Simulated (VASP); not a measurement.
Here is a VASP 6.6.1 calculation.

INCAR

```
  PREC = Accurate
  ENCUT = 600
  EDIFF = 1E-7
  ISMEAR = 0
  SIGMA = 0.1
  LREAL = F
  LASPH = T
  NELM = 120
  ALGO = Normal
  ISIF = 4
  LWAVE = F
  LCHARG = F
  GGA = PE
  IBRION = 2
  NSW = 50
  EDIFFG = -0.01
  GGA_COMPAT = F
  NELMIN = 4
```

KPOINTS

```
Automatic mesh
0
Gamma
  12 12 4
```

File POSCAR:

```
MgZr2O3
1.0
    2.9693104384      0.0000000000      0.0000000000
   -1.4846552192      2.5714982714      0.0000000000
    0.0000000000      0.0000000000      8.6096770532
Mg Zr O
1 2 3
Direct
    0.0000000000      0.0000000000      0.5000000000
    0.3333333333      0.6666666667      0.1789161874
    0.6666666667      0.3333333333      0.8210838126
    0.3333333333      0.6666666667      0.6369245374
    0.6666666667      0.3333333333      0.3630754626
    0.0000000000      0.0000000000      0.0000000000
```

Potentials or basis: VASP PAW PBE potentials, release 64 (Mg, Zr_sv, O).

Launch:

```bash
$ cat potpaw_PBE.64/Mg/POTCAR potpaw_PBE.64/Zr_sv/POTCAR potpaw_PBE.64/O/POTCAR > POTCAR
$ mpirun -np 1 vasp_std > vasp.out
```

**Question.** What does it give for the band gap on the k mesh?

**Answer.** Zero (bands 22 and 23 overlap by 0.81 eV).

Step by step:
```tsv
step	energy change (eV)	largest force (eV/Å)	pressure (GPa)	volume (Å³)
1	0.0000	0.0937	5.75	65.74
2	-0.0006	0.0478	5.71	65.74
3	-0.0006	0.0508	5.70	65.74
4	-0.0006	0.0576	5.70	65.74
5	-0.0006	0.0528	5.70	65.74
6	-0.0007	0.0094	5.69	65.74
```

Time and hardware: the PBE cell relaxation behind this (6 atoms in its input) took 11 min of wall time on one MPI rank of virtual AMD Turin. The host was shared with other jobs, which can slow a run.
